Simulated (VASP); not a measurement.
Here is a VASP 6.6.1 calculation.

Contents of INCAR:

```
SYSTEM = TiH2
PREC = Accurate
ENCUT = 520
EDIFF = 1E-6
ISMEAR = 0
SIGMA = 0.1
LREAL = .False.
LASPH = .True.
NELM = 60
ALGO = Normal
ISIF = 2
LWAVE = .False.
LCHARG = .True.
GGA = PS
LELF = .True.
LVHAR = .True.
NBANDS = 14
```

Contents of KPOINTS:

```
regular mesh
0
Gamma
  18 18 18
  0 0 0
```

Contents of POSCAR:

```
TiH2
1.0
   -1.5768806411      1.5768806411      2.0361905775
    1.5768806411     -1.5768806411      2.0361905775
    1.5768806411      1.5768806411     -2.0361905775
Ti H
1 2
Direct
    0.0000000000      0.0000000000      0.0000000000
    0.7500000000      0.2500000000      0.5000000000
    0.2500000000      0.7500000000      0.5000000000
```

Potentials or basis: VASP PAW PBE potentials, release 64 (Ti_sv, H).

Launch:

```sh
$ cat potpaw_PBE.64/Ti_sv/POTCAR potpaw_PBE.64/H/POTCAR > POTCAR
$ mpirun -np 1 vasp_std > vasp.out
```

Q: Predict the band gap on the k mesh.

A: Zero (bands 7 and 8 overlap by 0.73 eV).

Q: Predict the pressure.

A: 4.8 GPa.

Caveat: the cell stands under pressure; the PAW data sets were made with another functional, which shifts forces and pressure a little.

Timing: the PBEsol single point behind this (3 atoms in its input) needed 51 s of wall time on one MPI rank of Intel Xeon Platinum 8559C (Emerald Rapids). The host was shared with other jobs, which can slow a run.
